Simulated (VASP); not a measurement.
# Ca4Dy (P4/mmm) in VASP: further runs, part 2 of 2

VASP 6.6.1. The steps go on from the part before.

### 4 Single point, PBE

INCAR

```
SYSTEM = Ca4Dy
PREC = Accurate
ENCUT = 500
EDIFF = 1E-6
ISMEAR = 0
SIGMA = 0.1
LREAL = .FALSE.
LASPH = .TRUE.
NELM = 200
ALGO = Normal
ISIF = 2
LWAVE = .FALSE.
LCHARG = .TRUE.
GGA = PE
LELF = .TRUE.
LVHAR = .TRUE.
NBANDS = 32
GGA_COMPAT = .FALSE.
LMAXMIX = 6
```

KPOINTS

```
Automatic mesh
0
G
  8 8 4
  0 0 0
```

POSCAR

```
Ca4Dy
1.0
    4.7105941036      0.0000000000      0.0000000000
    0.0000000000      4.7105941036      0.0000000000
    0.0000000000      0.0000000000      9.1916028335
Ca Dy
4 1
Direct
    0.0000000000      0.5000000000      0.5000000000
    0.5000000000      0.0000000000      0.5000000000
    0.0000000000      0.0000000000      0.1886104753
    0.0000000000      0.0000000000      0.8113895247
    0.5000000000      0.5000000000      0.0000000000
```

Potentials or basis: VASP PAW PBE potentials, release 64 (Ca_sv, Dy_3), 4f in core.

Started as:

```sh
> cat potpaw_PBE.64/Ca_sv/POTCAR potpaw_PBE.64/Dy_3/POTCAR > POTCAR
> mpirun -np 1 vasp_std > vasp.out
```

OUTCAR:

```text
SYSTEM = Ca4Dy
   PREC = Accurate
   ENCUT = 500
   EDIFF = 1E-6
   ISMEAR = 0
   LREAL = .FALSE.
   LASPH = .TRUE.
   NELM = 200
   ISIF = 2
   GGA = PE

 ion  position               nearest neighbor table
   1  0.000  0.500  0.500-
   2  0.500  0.000  0.500-
   3  0.000  0.000  0.189-
   4  0.000  0.000  0.811-
   5  0.500  0.500  0.000-

  LATTYP: Found a simple tetragonal cell.
 ALAT       =     4.7105941036
 C/A-ratio  =     1.9512619070

  Lattice vectors:

 A1 = (   4.7105941036,   0.0000000000,   0.0000000000)
 A2 = (   0.0000000000,   4.7105941036,   0.0000000000)
 A3 = (   0.0000000000,   0.0000000000,   9.1916028335)

Analysis of symmetry for initial positions (statically):
=====================================================================
 Subroutine PRICEL returns:
 Original cell was already a primitive cell.

 Routine SETGRP: Setting up the symmetry group for a
 simple tetragonal supercell.
[... 165 lines left out ...]

 Free energy of the ion-electron system (eV)
  ---------------------------------------------------
  ext. energy  EPLUGINS =         0.00000000
  ---------------------------------------------------
  free energy    TOTEN  =       -10.40126872 eV

  energy without entropy =      -10.36566188  energy(sigma->0) =      -10.38346530

 E-fermi :   1.9394     XC(G=0):  -8.0155

 val. band max:        1.9393495761   @ k =   0.5000   0.5000   0.2500
 cond. band min:       1.9623569039   @ k =   0.5000   0.3750   0.2500
 fundamental gap:      0.0230073278
 Fermi energy:         1.9394464730

 k-point     1 :       0.0000    0.0000    0.0000
  band No.  band energies     occupation
      1     -39.8590      2.00000
      2     -39.7900      2.00000
      3     -39.7246      2.00000
      4     -39.7146      2.00000
      5     -22.5749      2.00000
      6     -22.4843      2.00000
[... 829 lines left out ...]
     31       3.3599      0.00000
     32       3.6701      0.00000

 [... further k-points ...]
[... 5 lines left out ...]
  --------------------------------------------------------------------------------------
  -------------------------------------------------------------------------------------
  Total        0.0813743      0.0813743      0.0804826      0.0000000      0.0000000      0.0000000
  in kB        0.6392275      0.6392275      0.6322225      0.0000000      0.0000000      0.0000000
  external PRESSURE =       0.6368925 kB  Pullay stress =       0.0000000 kB

 VOLUME and BASIS-vectors are now :
 -----------------------------------------------------------------------------
  energy-cutoff  :      500.00
  volume of cell :      203.96
      direct lattice vectors                 reciprocal lattice vectors
     4.710594104  0.000000000  0.000000000     0.212287448  0.000000000  0.000000000
     0.000000000  4.710594104  0.000000000     0.000000000  0.212287448  0.000000000
     0.000000000  0.000000000  9.191602833     0.000000000  0.000000000  0.108794953

 POSITION                                       TOTAL-FORCE (eV/Angst)
 -----------------------------------------------------------------------------------
      0.00000      2.35530      4.59580        -0.000000     -0.000000      0.000000
      2.35530      0.00000      4.59580        -0.000000     -0.000000      0.000000
      0.00000      0.00000      1.73363        -0.000000     -0.000000      0.005195
      0.00000      0.00000      7.45797         0.000000      0.000000     -0.005195
      2.35530      2.35530      0.00000        -0.000000     -0.000000      0.000000
 -----------------------------------------------------------------------------------
    total drift:                                0.000000      0.000000      0.000000

  FREE ENERGIE OF THE ION-ELECTRON SYSTEM (eV)
  ---------------------------------------------------
  free  energy   TOTEN  =       -10.4012687196 eV

  energy  without entropy=      -10.3656618802  energy(sigma->0) =      -10.38346530
```

stdout:

```text
POSCAR found type information on POSCAR CaDy
 POSCAR found :  2 types and       5 ions
 scaLAPACK will be used
 LDA part: xc-table for (Slater+PW92), standard interpolation
 POSCAR, INCAR and KPOINTS ok, starting setup
 FFT: planning ... GRIDC
 FFT: planning ... GRID_SOFT
 FFT: planning ... GRID
 WAVECAR not read
 entering main loop
```

It took 2.9 min on 1 thread of AMD EPYC 9R45 (Zen 5), shared host; peak memory 0.4 GiB.

Results:

| Property | Result |
| --- | --- |
| Free energy | -10.4013 eV |
| Pressure | 0.1 GPa |
| Largest force | 0.005 eV/Å |
| Band gap on the k mesh | zero (an odd number of electrons rules out a gap without spin polarisation) |

Forces on the atoms (eV/Å):
```
Ca   0.000  0.000  0.000
Ca   0.000  0.000  0.000
Ca   0.000  0.000  0.005
Ca   0.000  0.000 -0.005
Dy   0.000  0.000  0.000
```

Levels at points of the mesh, in eV from the Fermi level:
| k point | band 23 | band 24 | band 25 | band 26 | band 27 | band 28 |
| --- | --- | --- | --- | --- | --- | --- |
| (0.00, 0.00, 0.00) | -0.51 | -0.43 | 0.35 | 1.01 | 1.12 | 1.12 |
| (0.50, 0.00, 0.00) | -0.99 | -0.53 | -0.30 | 0.52 | 0.95 | 0.99 |
| (0.50, 0.50, 0.00) | -0.53 | -0.03 | -0.02 | 0.19 | 0.19 | 0.21 |
| (0.00, 0.00, 0.50) | -0.42 | -0.36 | -0.14 | 1.07 | 1.16 | 1.16 |
| (0.50, 0.00, 0.50) | -1.52 | -0.22 | -0.19 | 0.51 | 0.93 | 0.95 |
| (0.50, 0.50, 0.50) | -0.63 | -0.21 | 0.02 | 0.07 | 0.07 | 0.42 |

Caveat: spin-orbit coupling is left out, which moves the levels of the heavy elements; the 4f electrons are frozen in the core, so they carry no moment and show no levels. Spin polarisation is off, so any magnetic state and its effect on volume and gap are missing.

### 5 Single point, PBE (42.02 Å³/atom)

This run uses another cell than the first one, of 42.02 Å³/atom.

INCAR

```
ALGO = Normal ; EDIFF = 1E-6
ENCUT = 500 ; GGA = PE
GGA_COMPAT = False ; ISIF = 2
ISMEAR = 0 ; LASPH = True
LCHARG = False ; LMAXMIX = 6
LREAL = False ; LWAVE = False
NBANDS = 32 ; NELM = 200
PREC = Accurate ; SIGMA = 0.1
```

KPOINTS

```
k-points
0
Gamma
  8 8 4
```

POSCAR

```
Ca4Dy
1.0
    4.7556357978      0.0000000000      0.0000000000
    0.0000000000      4.7556357978      0.0000000000
    0.0000000000      0.0000000000      9.2888653669
Ca Dy
4 1
Direct
    0.0000000000      0.5000000000      0.5000000000
    0.5000000000      0.0000000000      0.5000000000
    0.0000000000      0.0000000000      0.1883118690
    0.0000000000      0.0000000000      0.8116881310
    0.5000000000      0.5000000000      0.0000000000
```

Potentials or basis: VASP PAW PBE potentials, release 64 (Ca_sv, Dy_3), 4f in core.

Started as:

```sh
> cat potpaw_PBE.64/Ca_sv/POTCAR potpaw_PBE.64/Dy_3/POTCAR > POTCAR
> mpirun -np 1 vasp_std > vasp.out
```

OUTCAR:

```text
EDIFF = 1E-6
   ENCUT = 500
   GGA = PE
   ISIF = 2
   ISMEAR = 0
   LASPH = True
   LREAL = False
   NELM = 200
   PREC = Accurate

 ion  position               nearest neighbor table
   1  0.000  0.500  0.500-
   2  0.500  0.000  0.500-
   3  0.000  0.000  0.188-
   4  0.000  0.000  0.812-
   5  0.500  0.500  0.000-

  LATTYP: Found a simple tetragonal cell.
 ALAT       =     4.7556357978
[... 1033 lines left out ...]
     31       3.2196      0.00000
     32       3.5209      0.00000

 [... further k-points ...]
[... 5 lines left out ...]
  --------------------------------------------------------------------------------------
  -------------------------------------------------------------------------------------
  Total       -0.5627095     -0.5627095     -0.5098281      0.0000000     -0.0000000      0.0000000
  in kB       -4.2915584     -4.2915584     -3.8882526      0.0000000     -0.0000000      0.0000000
  external PRESSURE =      -4.1571231 kB  Pullay stress =       0.0000000 kB

 VOLUME and BASIS-vectors are now :
 -----------------------------------------------------------------------------
  energy-cutoff  :      500.00
  volume of cell :      210.08
      direct lattice vectors                 reciprocal lattice vectors
     4.755635798  0.000000000  0.000000000     0.210276826  0.000000000  0.000000000
     0.000000000  4.755635798  0.000000000     0.000000000  0.210276826  0.000000000
     0.000000000  0.000000000  9.288865367     0.000000000  0.000000000  0.107655775

 POSITION                                       TOTAL-FORCE (eV/Angst)
 -----------------------------------------------------------------------------------
      0.00000      2.37782      4.64443         0.000000      0.000000      0.000000
      2.37782      0.00000      4.64443         0.000000      0.000000      0.000000
      0.00000      0.00000      1.74920         0.000000     -0.000000      0.001460
      0.00000      0.00000      7.53966         0.000000      0.000000     -0.001460
      2.37782      2.37782      0.00000         0.000000      0.000000      0.000000
 -----------------------------------------------------------------------------------
    total drift:                                0.000000      0.000000      0.000000

  FREE ENERGIE OF THE ION-ELECTRON SYSTEM (eV)
  ---------------------------------------------------
  free  energy   TOTEN  =       -10.3952968222 eV

  energy  without entropy=      -10.3574873619  energy(sigma->0) =      -10.37639209
```

OSZICAR:

```text
N       E                     dE             d eps       ncg     rms          rms(c)
DAV:   1     0.445818506338E+03    0.44582E+03   -0.22863E+04  2888   0.133E+03
DAV:   2     0.219675511293E+02   -0.42385E+03   -0.41777E+03  2904   0.434E+02
DAV:   3    -0.684543141432E+01   -0.28813E+02   -0.27371E+02  4952   0.772E+01
DAV:   4    -0.105221700614E+02   -0.36767E+01   -0.35767E+01  4824   0.227E+01
DAV:   5    -0.108280466908E+02   -0.30588E+00   -0.30412E+00  4736   0.612E+00    0.111E+01
DAV:   6    -0.105022472417E+02    0.32580E+00   -0.21002E+00  4128   0.561E+00    0.102E+01
DAV:   7    -0.104055009931E+02    0.96746E-01   -0.46708E-01  3736   0.270E+00    0.568E+00
DAV:   8    -0.103993193353E+02    0.61817E-02   -0.16103E-01  4088   0.206E+00    0.525E-01
DAV:   9    -0.103950667918E+02    0.42525E-02   -0.22162E-02  3912   0.724E-01    0.344E-01
DAV:  10    -0.103952867003E+02   -0.21991E-03   -0.29782E-03  4736   0.204E-01    0.760E-02
DAV:  11    -0.103953418743E+02   -0.55174E-04   -0.12343E-03  3976   0.219E-01    0.867E-02
DAV:  12    -0.103953123307E+02    0.29544E-04   -0.14409E-04  4272   0.668E-02    0.318E-02
DAV:  13    -0.103952951273E+02    0.17203E-04   -0.12670E-04  3952   0.591E-02    0.152E-02
DAV:  14    -0.103952966602E+02   -0.15330E-05   -0.89876E-06  4016   0.163E-02    0.428E-03
DAV:  15    -0.103952968222E+02   -0.16198E-06   -0.28438E-07  2512   0.352E-03
   1 F= -.10395297E+02 E0= -.10376392E+02  d E =-.378095E-01
```

It took 3 min on 1 thread of AMD EPYC 9R45 (Zen 5), shared host; peak memory 0.41 GiB.

What came out:

```
Free energy            : -10.3953 eV
Pressure               : -0.4 GPa
Band gap on the k mesh : zero (an odd number of electrons rules out a gap without spin polarisation)
```

Caveat: spin-orbit coupling is left out, which moves the levels of the heavy elements; the 4f electrons are frozen in the core, so they carry no moment and show no levels. Spin polarisation is off, so any magnetic state and its effect on volume and gap are missing.

### 6 Overview

```csv
cell,gap on the mesh (eV),pressure (GPa),largest force (eV/Å)
"a = 4.711, b = 4.711, c = 9.192 Å, 5 atoms, atomic positions A",none,0.1,0.01
"a = 4.713, b = 4.713, c = 9.201 Å, 5 atoms, atomic positions A",none,0.0,0.01
"a = 4.756, b = 4.756, c = 9.289 Å, 5 atoms, atomic positions B",none,-0.4,-
```

Alike in all rows: task single point; level PBE; potentials or basis VASP PAW PBE potentials, release 64 (Ca_sv, Dy_3), 4f in core; no spin polarisation; k mesh 8 × 8 × 4; cutoff (eV) 500; smearing gaussian 0.1 eV.

Caveats: spin-orbit coupling is left out, which moves the levels of the heavy elements; the 4f electrons are frozen in the core, so they carry no moment and show no levels.

Absolute energies hang on the potentials; compare differences alone.

The gap in the log of VASP goes by the Fermi energy; the results here count the filled bands.